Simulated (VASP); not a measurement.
# MoS2 in VASP: single point with LDA

Aim: the single point of MoS2 with LDA.

Program: VASP 6.6.1. These are calculated values, not measurements. Logs are shortened: lines on timing, memory, paths and dates and some standing lists are left out, and cuts for length are marked.

## Step 1: The cell of the first run

The cell holds a slab with vacuum, 3 atoms: a = 3.153 Å, b = 3.153 Å, c = 24.320 Å, α = 90.00°, β = 90.00°, γ = 120.00°.

## Step 2: Single point, LDA

Contents of INCAR:

```
PREC = Accurate ; ENCUT = 400
EDIFF = 1E-6 ; ISMEAR = 0
SIGMA = 0.04 ; LREAL = F
LASPH = T ; NELM = 120
ALGO = Normal ; ISIF = 2
LWAVE = F ; LCHARG = T
LDIPOL = T ; IDIPOL = 3
DIPOL = 0.5 0.5 0.373 ; GGA = CA
LELF = T ; LVHAR = T
LVACPOTAV = T ; NBANDS = 20
GGA_COMPAT = F ; NELMDL = -8
```

Contents of KPOINTS:

```
regular mesh
0
Gamma
  12 12 1
```

Contents of POSCAR:

```
MoS2
1.0
    3.1528440601      0.0000000000      0.0000000000
   -1.5764220301      2.7304430502      0.0000000000
    0.0000000000      0.0000000000     24.3200000000
S Mo
2 1
Direct
    0.6666666667      0.3333333333      0.3094373901
    0.6666666667      0.3333333333      0.4362320688
    0.3333333333      0.6666666667      0.3728375904
```

Potentials or basis: VASP PAW LDA potentials, release 64 (S, Mo_sv).

On the command line:

```
$ cat potpaw_LDA.64/S/POTCAR potpaw_LDA.64/Mo_sv/POTCAR > POTCAR
$ mpirun -np 1 vasp_std > vasp.out
```

OUTCAR:

```text
PREC = Accurate
   ENCUT = 400
   EDIFF = 1E-6
   ISMEAR = 0
   LREAL = F
   LASPH = T
   NELM = 120
   ISIF = 2
   GGA = CA
   NELMDL = -8

 ion  position               nearest neighbor table
   1  0.667  0.333  0.309-   3 2.39   3 2.39   3 2.39
   2  0.667  0.333  0.436-   3 2.39   3 2.39   3 2.39
   3  0.333  0.667  0.373-   2 2.39   2 2.39   2 2.39   1 2.39   1 2.39   1 2.39

  LATTYP: Found a hexagonal cell.
 ALAT       =     3.1528440601
 C/A-ratio  =     7.7136704310

  Lattice vectors:

 A1 = (   3.1528440601,   0.0000000000,   0.0000000000)
 A2 = (  -1.5764220301,   2.7304430502,   0.0000000000)
 A3 = (   0.0000000000,   0.0000000000,  24.3200000000)

Analysis of symmetry for initial positions (statically):
=====================================================================
 Subroutine PRICEL returns:
 Original cell was already a primitive cell.

 Routine SETGRP: Setting up the symmetry group for a
 hexagonal supercell.

 Subroutine GETGRP returns: Found 12 space group operations
 (whereof  6 operations were pure point group operations)
 out of a pool of 24 trial point group operations.

The static configuration has the point symmetry C_3v.
 The point group associated with its full space group is D_3h.

Analysis of symmetry for dynamics (positions and initial velocities):
=====================================================================
 Subroutine PRICEL returns:
 Original cell was already a primitive cell.

 Routine SETGRP: Setting up the symmetry group for a
 hexagonal supercell.

 Subroutine GETGRP returns: Found 12 space group operations
 (whereof  6 operations were pure point group operations)
 out of a pool of 24 trial point group operations.

The dynamic configuration has the point symmetry C_3v.
 The point group associated with its full space group is D_3h.

 Subroutine INISYM returns: Found 12 space group operations
 (whereof  6 operations are pure point group operations),
 and found     1 'primitive' translations

----------------------------------------------------------------------------------------

                                     Primitive cell

  volume of cell :     209.3626

  direct lattice vectors                    reciprocal lattice vectors
     3.152844060  0.000000000  0.000000000     0.317173949  0.183120465  0.000000000
    -1.576422030  2.730443050  0.000000000     0.000000000  0.366240929  0.000000000
     0.000000000  0.000000000 24.320000000     0.000000000  0.000000000  0.041118421

  length of vectors
     3.152844060  3.152844060 24.320000000     0.366240929  0.366240929  0.041118421

  position of ions in fractional coordinates (direct lattice)
     0.666666667  0.333333333  0.309437390
     0.666666667  0.333333333  0.436232069
     0.333333333  0.666666667  0.372837590

  ion indices of the primitive-cell ions
   primitive index   ion index
                 1           1
                 2           2
                 3           3

----------------------------------------------------------------------------------------

 KPOINTS: regular mesh

Automatic generation of k-mesh.
 Grid dimensions read from file:
 generate k-points for:   12   12    1

 Generating k-lattice:

  Cartesian coordinates                     Fractional coordinates (reciprocal lattice)
     0.026431162  0.015260039  0.000000000     0.083333333  0.000000000  0.000000000
     0.000000000  0.030520077  0.000000000     0.000000000  0.083333333  0.000000000
     0.000000000  0.000000000  0.041118421     0.000000000  0.000000000  1.000000000

  Length of vectors
     0.030520077  0.030520077  0.041118421

  Shift w.r.t. Gamma in fractional coordinates (k-lattice)
     0.000000000  0.000000000  0.000000000

 Subroutine IBZKPT returns following result:
 ===========================================

 Found     19 irreducible k-points:

 Following reciprocal coordinates:
            Coordinates               Weight
  0.000000  0.000000  0.000000      1.000000
  0.083333  0.000000  0.000000      6.000000
  0.166667  0.000000  0.000000      6.000000
  0.250000  0.000000  0.000000      6.000000
  0.333333  0.000000  0.000000      6.000000
  0.416667 -0.000000  0.000000      6.000000
[... 11 lines left out ...]
  0.333333  0.250000  0.000000     12.000000
  0.333333  0.333333  0.000000      2.000000
   k-points           NKPTS =     19   k-points in BZ     NKDIM =     19   number of bands    NBANDS=     20
   number of dos      NEDOS =    301   number of ions     NIONS =      3
   total plane-waves  NPLWV =  92160
   dimension x,y,z NGX =    24 NGY =   24 NGZ =  160
   dimension x,y,z NGXF=    48 NGYF=   48 NGZF=  320
   ions per type =               2   1
   NGX,Y,Z   is equivalent  to a cutoff of  12.65, 12.65, 10.94 a.u.
   NGXF,Y,Z  is equivalent  to a cutoff of  25.31, 25.31, 21.87 a.u.
 SYSTEM =  unknown system
   PREC   = accura    normal or accurate (medium, high low for compatibility)
   ISTART =      0    job   : 0-new  1-cont  2-samecut
   ICHARG =      2    charge: 1-file 2-atom 10-const
   ISPIN  =      1    spin polarized calculation?
   LNONCOLLINEAR =      F non collinear calculations
   LSORBIT =      F    spin-orbit coupling
   LASPH  =      T    aspherical Exc in radial PAW
   ENCUT  =  400.0 eV  29.40 Ry    5.42 a.u.   5.14  5.14 39.66*2*pi/ulx,y,z
   NELM   =    120;   NELMIN=  2; NELMDL= -8     # of ELM steps
   EDIFF  = 0.1E-05   stopping-criterion for ELM
   LREAL  =      F    real-space projection
   EDIFFG = 0.1E-04   stopping-criterion for IOM
   NSW    =      0    number of steps for IOM
   IBRION =     -1    ionic relax: 0-MD 1-quasi-New 2-CG
   NFREE  =      0    steps in history (QN), initial steepest desc. (CG)
   ISIF   =      2    stress and relaxation
   ISYM   =      2    0-nonsym 1-usesym 2-fastsym
   POTIM  = 0.5000    time-step for ionic-motion
   TEBEG  =    0.0;   TEEND  =   0.0 temperature during run
   PSTRESS=    0.0 pullay stress
   NELECT =      26.0000    total number of electrons
   NUPDOWN=      -1.0000    fix difference up-down
   EMIN   =  10.00;   EMAX   =-10.00  energy-range for DOS
   EFERMI =   0.00;   METHOD = LEGACY
   ISMEAR =     0;   SIGMA  =   0.04  broadening in eV -4-tet -1-fermi 0-gaus
   EFERMI_NEDOS =   21; number of points for ismear=-14 and -15
   IALGO  =     38    algorithm
   IMIX   =      4    mixing-type and parameters
     AMIX     =   0.40;   BMIX     =  1.00
     AMIX_MAG =   1.60;   BMIX_MAG =  1.00
  volume/ion in A,a.u.               =      69.79       470.95
  Fermi-wavevector in a.u.,A,eV,Ry     =   0.816770  1.543471  9.076617  0.667113
  Thomas-Fermi vector in A             =   1.927097
   LORBIT       =      0    0 simple, 1 ext, 2 COOP (PROOUT), +10 PAW based schemes
   GGA     = CA    functional components
   LHFCALC =     F    Hartree Fock is set to
   AEXX    =    0.0000 exact exchange contribution
   IVDW    =     0    specifies the selected vdW correction
   LEPSILON=     F    determine dielectric tensor
   LRPA    =     F    only Hartree local field effects (RPA)
 non-spin polarized calculation
 Gauss-broadening in eV      SIGMA  =   0.04
  energy-cutoff  :      400.00
  volume of cell :      209.36
 maximum number of plane-waves:      3825
 NGX is ok and might be reduce to    24
   NGX = 11   NGY = 11   NGZ = 79

 dipolmoment           0.000000      0.000000     -0.000001 electrons x Angstroem

 number of electron      25.9999999 magnetization

 dipolmoment           0.000000      0.000000      0.000946 electrons x Angstroem

 Free energy of the ion-electron system (eV)
  ---------------------------------------------------
  ext. energy  EPLUGINS =         0.00000000
  ---------------------------------------------------
  free energy    TOTEN  =       -24.35596405 eV

  energy without entropy =      -24.35596405  energy(sigma->0) =      -24.35596405

 E-fermi :  -2.5989     XC(G=0):  -3.2388

 val. band max:       -2.8842439844   @ k =   0.0000   0.0000   0.0000
 cond. band min:      -1.1777585624   @ k =   0.3333   0.3333   0.0000
 fundamental gap:      1.7064854220
 Fermi energy:        -2.5989425740

 k-point     1 :       0.0000    0.0000    0.0000
  band No.  band energies     occupation
      1     -63.3334      2.00000
      2     -37.7085      2.00000
      3     -37.4561      2.00000
      4     -37.4561      2.00000
      5     -17.0501      2.00000
      6     -15.6369      2.00000
[... 12 lines left out ...]
     19       2.9187      0.00000
     20       3.3606      0.00000

 k-point     2 :       0.0833    0.0000    0.0000
  band No.  band energies     occupation
      1     -63.3304      2.00000
      2     -37.7027      2.00000
      3     -37.4853      2.00000
      4     -37.4626      2.00000
      5     -16.9415      2.00000
      6     -15.5949      2.00000
[... 12 lines left out ...]
     19       3.0558      0.00000
     20       3.5837      0.00000

 k-point     3 :       0.1667    0.0000    0.0000
  band No.  band energies     occupation
      1     -63.3223      2.00000
      2     -37.6870      2.00000
      3     -37.5647      2.00000
      4     -37.4806      2.00000
      5     -16.6326      2.00000
      6     -15.4759      2.00000
[... 12 lines left out ...]
     19       3.4528      0.00000
     20       4.0178      0.00000

 k-point     4 :       0.2500    0.0000    0.0000
  band No.  band energies     occupation
      1     -63.3112      2.00000
      2     -37.6717      2.00000
      3     -37.6654      2.00000
      4     -37.5053      2.00000
      5     -16.1754      2.00000
      6     -15.3011      2.00000
[... 12 lines left out ...]
     19       4.0596      0.00000
     20       4.6853      0.00000

 k-point     5 :       0.3333    0.0000    0.0000
  band No.  band energies     occupation
      1     -63.3001      2.00000
      2     -37.7769      2.00000
      3     -37.6436      2.00000
      4     -37.5297      2.00000
      5     -15.6616      2.00000
      6     -15.1092      2.00000
[... 12 lines left out ...]
     19       4.6678      0.00000
     20       5.1089      0.00000

 k-point     6 :       0.4167   -0.0000    0.0000
  band No.  band energies     occupation
      1     -63.2919      2.00000
      2     -37.8528      2.00000
      3     -37.6277      2.00000
      4     -37.5475      2.00000
      5     -15.2327      2.00000
      6     -14.9550      2.00000
[... 12 lines left out ...]
     19       4.8947      0.00000
     20       5.1626      0.00000

 k-point     7 :       0.5000    0.0000    0.0000
  band No.  band energies     occupation
      1     -63.2889      2.00000
      2     -37.8803      2.00000
      3     -37.6218      2.00000
      4     -37.5540      2.00000
      5     -15.0601      2.00000
      6     -14.8951      2.00000
[... 12 lines left out ...]
     19       5.0117      0.00000
     20       5.4540      0.00000
[... 162 lines left out ...]
 k-point    15 :       0.3333    0.1667    0.0000
  band No.  band energies     occupation
      1     -63.2889      2.00000
      2     -37.8276      2.00000
      3     -37.6219      2.00000
      4     -37.6092      2.00000
      5     -15.0816      2.00000
      6     -14.8741      2.00000
[... 12 lines left out ...]
     19       5.7936      0.00000
     20       5.8473      0.00000

 k-point    16 :       0.4167    0.1667    0.0000
  band No.  band energies     occupation
      1     -63.2863      2.00000
      2     -37.8458      2.00000
      3     -37.6206      2.00000
      4     -37.6168      2.00000
      5     -14.9305      2.00000
      6     -14.8158      2.00000
[... 12 lines left out ...]
     19       6.3064      0.00000
     20       6.3707      0.00000

 k-point    17 :       0.2500    0.2500    0.0000
  band No.  band energies     occupation
      1     -63.2889      2.00000
      2     -37.8026      2.00000
      3     -37.6350      2.00000
      4     -37.6219      2.00000
      5     -15.0886      2.00000
      6     -14.8670      2.00000
[... 12 lines left out ...]
     19       5.5677      0.00000
     20       5.8278      0.00000

 k-point    18 :       0.3333    0.2500    0.0000
  band No.  band energies     occupation
      1     -63.2849      2.00000
      2     -37.8079      2.00000
      3     -37.6772      2.00000
      4     -37.6140      2.00000
      5     -14.8557      2.00000
      6     -14.7671      2.00000
[... 12 lines left out ...]
     19       5.3795      0.00000
     20       6.4005      0.00000

 k-point    19 :       0.3333    0.3333    0.0000
  band No.  band energies     occupation
      1     -63.2834      2.00000
      2     -37.7767      2.00000
      3     -37.7261      2.00000
      4     -37.6111      2.00000
      5     -14.7717      2.00000
      6     -14.7242      2.00000
[... 12 lines left out ...]
     19       4.7363      0.00000
     20       6.6708      0.00000

------------------------ aborting loop because EDIFF is reached ----------------------------------------

  FORCE on cell =-STRESS in cart. coord.  units (eV):
  Direction    XX          YY          ZZ          XY          YZ          ZX
  --------------------------------------------------------------------------------------
  -------------------------------------------------------------------------------------
  Total       -1.0122757     -1.0122757     -0.0716742      0.0000000     -0.0000000     -0.0000000
  in kB       -7.7465839     -7.7465839     -0.5484968      0.0000000     -0.0000000     -0.0000000
  external PRESSURE =      -5.3472216 kB  Pullay stress =       0.0000000 kB

 VOLUME and BASIS-vectors are now :
 -----------------------------------------------------------------------------
  energy-cutoff  :      400.00
  volume of cell :      209.36
      direct lattice vectors                 reciprocal lattice vectors
     3.152844060  0.000000000  0.000000000     0.317173949  0.183120465  0.000000000
    -1.576422030  2.730443050  0.000000000     0.000000000  0.366240929  0.000000000
     0.000000000  0.000000000 24.320000000     0.000000000  0.000000000  0.041118421

 POSITION                                       TOTAL-FORCE (eV/Angst)
 -----------------------------------------------------------------------------------
      1.57642      0.91015      7.52552         0.000000      0.000000     -0.007341
      1.57642      0.91015     10.60916         0.000000      0.000000      0.007341
     -0.00000      1.82030      9.06741        -0.000000      0.000000     -0.000000
 -----------------------------------------------------------------------------------
    total drift:                                0.000000      0.000000      0.141444

  FREE ENERGIE OF THE ION-ELECTRON SYSTEM (eV)
  ---------------------------------------------------
  free  energy   TOTEN  =       -24.3559640528 eV

  energy  without entropy=      -24.3559640528  energy(sigma->0) =      -24.35596405

 vacuum level on the upper side and lower side of the slab         3.297         3.278
```

It took 93 s on 1 thread of Intel Xeon 8481C, shared host; peak memory 0.24 GiB.

Results:

* Free energy: -24.3560 eV
* Largest force: 0.007 eV/Å
* Band gap on the k mesh: 1.71 eV (least direct gap 1.74 eV)

Forces in eV/Å, atoms in the order of the input:
```
S    0.000  0.000 -0.007
S    0.000  0.000  0.007
Mo   0.000  0.000  0.000
```
